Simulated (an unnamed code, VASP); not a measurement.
# Two plane-wave programs on TaN

```
Ta N
1.0
     2.91690    0.00000    0.00000
    -1.45845    2.52611    0.00000
     0.00000    0.00000    5.91423
Ta N
2 2
Cartesian
  0.0000 -0.0500 0.0000
  0.0000 0.0500 2.9571
  0.0000 1.6841 1.4786
  1.4584 0.8420 4.4357
```

Change from the starting cell: mode 4 frozen in at +0.000 Å and mode 5 at -0.050 Å (largest displacements).

Alike in both runs: task single point; functional PBE; k mesh 15 × 15 × 8; occupations gaussian, width 0.15 eV; no spin polarisation.

|  | VASP | unnamed code |
| --- | --- | --- |
| version | VASP 6.6.1 | unnamed code |
| potentials or method | VASP PAW PBE potentials, release 64 (Ta_pv, N) | scalar-relativistic, plane waves, PAW |
| plane-wave cutoff (eV) | 520 | 520 |
| valence electrons in the cell | 32 | 36 |

```tsv
	VASP	unnamed code	unnamed code less VASP
gap on the k mesh at the Fermi level (eV)	none	none	-
pressure (GPa)	1.2	0.4	-0.78
traceless stress, the component that is largest in VASP (GPa)	0.16	0.07	-0.096
rms of the force components (eV/Å)	0.272	0.271	-0.0012
```

Atom by atom the forces differ by 0.001 eV/Å (rms over components). A gap of «none» marks a metal or a gap that the smearing closes. VASP's potentials hold 32 valence electrons a cell and the unnamed code's 36, so a difference there can come from the potentials and not from the codes.

Neither program's run includes spin-orbit coupling.

Cost of the runs:

|  | VASP | unnamed code |
| --- | --- | --- |
| wall time | not given | 40 s |
| run on | 1 core | 2 threads |
| processor | virtual AMD Turin | Arm Neoverse N1 |
| launch command | `mpirun -np 1 vasp_std > vasp.out` | `dft run input.yaml --threads 2 --pin off --max-ram 4096MiB --backend cpu --events-out ev --progress --plain --runs-dir out` |

Each time is that of a single run on a shared host, so it is rough. A time includes anything else that the run computed. The unnamed code was a development build.
